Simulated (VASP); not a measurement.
## Si8AsO16 (a cell with a defect): single point with PBEsol

Si8AsO16 (a cell with a defect):

```
Si O As
1.0
    -4.95010   -4.95010    0.00000
     4.95010   -4.95010    0.00000
     0.00000    0.00000    6.87600
Si O As
8 16 1
Direct
  0.27470 0.55158 0.01230
  0.00632 0.24057 0.17909
  0.77856 0.45247 0.51371
  0.99595 0.74743 0.73793
  0.70973 0.97064 0.97569
  0.50582 0.75781 0.32769
  0.24251 0.04904 0.50723
  0.47878 0.27090 0.77051
  0.34059 0.63325 0.22275
  0.85922 0.34119 0.32614
  0.66006 0.28775 0.62693
  0.17093 0.72124 0.89120
  0.95195 0.53642 0.64690
  0.61918 0.61178 0.46488
  0.12263 0.38225 0.03968
  0.46150 0.46715 0.89894
  0.88247 0.11272 0.03135
  0.43835 0.93229 0.46640
  0.08360 0.90426 0.59105
  0.52384 0.08982 0.90845
  0.27598 0.22386 0.66083
  0.16826 0.12730 0.30014
  0.62279 0.84140 0.14692
  0.79062 0.82683 0.81063
  0.97188 0.74573 0.25448
```

* Program: VASP 6.6.1
* Task: single point
* Functional: PBEsol
* Potentials or basis: VASP PAW PBE potentials, release 64 (Si, O, As)
* Cutoff: 520 eV
* k mesh: 1 × 1 × 1
* Occupations: fermi-dirac, width 0.02 eV
* Spin: collinear spin
* Starting moments: [0.0, 0.0, 0.0, 0.0, 0.0, 0.0, 0.0, 0.0, 0.0, 0.0, 0.0, 0.0, 0.0, 0.0, 0.0, 0.0, 0.0, 0.0, 0.0, 0.0, 0.0, 0.0, 0.0, 0.0, 1.58] μB
* Dipole correction: no
* Further INCAR settings: ALGO = Normal; EDIFF = 1e-06; NBANDS = 88

| Property | Result |
| --- | --- |
| Pressure | 5.5 GPa |
| Largest force | 0.698 eV/Å |
| Net moment | 3.00 μB per cell |
| Site moments | Si -0.00, +0.00 (each value once); O +0.06, +0.04, +0.00, +0.03, +0.02, +0.05, +0.07, +0.01 (each value once); As +1.23 μB |
| Valence electrons inside the program's atomic spheres | Si 1.66, 1.67, 1.65, 1.64 (each value once); O 5.23, 5.25, 5.22, 5.20, 5.24, 5.19, 5.26 (each value once); As 2.69 |

Forces in eV/Å, atoms in the order of the input:
```
Si   0.068 -0.156  0.201
Si  -0.037 -0.095 -0.009
Si  -0.052  0.121  0.006
Si  -0.222  0.003  0.022
Si   0.051  0.187 -0.087
Si   0.048  0.022 -0.126
Si   0.087  0.214  0.055
Si   0.085 -0.067  0.246
O   -0.254  0.137  0.097
O    0.048  0.005 -0.059
O   -0.076 -0.064  0.122
O   -0.070 -0.120 -0.092
O    0.173 -0.017 -0.085
O    0.002 -0.165  0.069
O    0.032  0.066 -0.157
O    0.218  0.353 -0.238
O   -0.044  0.084  0.090
O    0.006  0.160  0.028
O    0.352 -0.041  0.135
O    0.015  0.042 -0.009
O   -0.479 -0.360 -0.358
O    0.050 -0.040  0.017
O    0.102 -0.135  0.136
O   -0.053 -0.143  0.040
As  -0.048  0.008 -0.046
```

Stress tensor (GPa, compression positive):
```
 5.34  0.25 -0.98
 0.25  4.98  1.78
-0.98  1.78  6.14
```

Levels at points of the mesh, in eV from the Fermi level:
Spin up:
```csv
k point,band 64,band 65,band 66,band 67,band 68,band 69,band 70,band 71,band 72,band 73
"(0.00, 0.00, 0.00)",-4.28,-4.21,-1.26,-0.98,-0.53,1.84,4.27,4.33,4.56,4.63
```
Spin down:
```tsv
k point	band 61	band 62	band 63	band 64	band 65	band 66	band 67	band 68	band 69	band 70
(0.00, 0.00, 0.00)	-4.56	-4.43	-4.37	-4.22	-4.15	0.50	0.80	1.18	1.91	4.35
```

Run time: 110 s on 1 thread of Intel Xeon 8481C, with other jobs on the host, peak memory 0.49 GiB.

Caveat: the k points lie up to 0.91 Å⁻¹ apart, too coarse for converged energies, forces and pressures; the PAW data sets were made with another functional, which shifts forces and pressure a little.
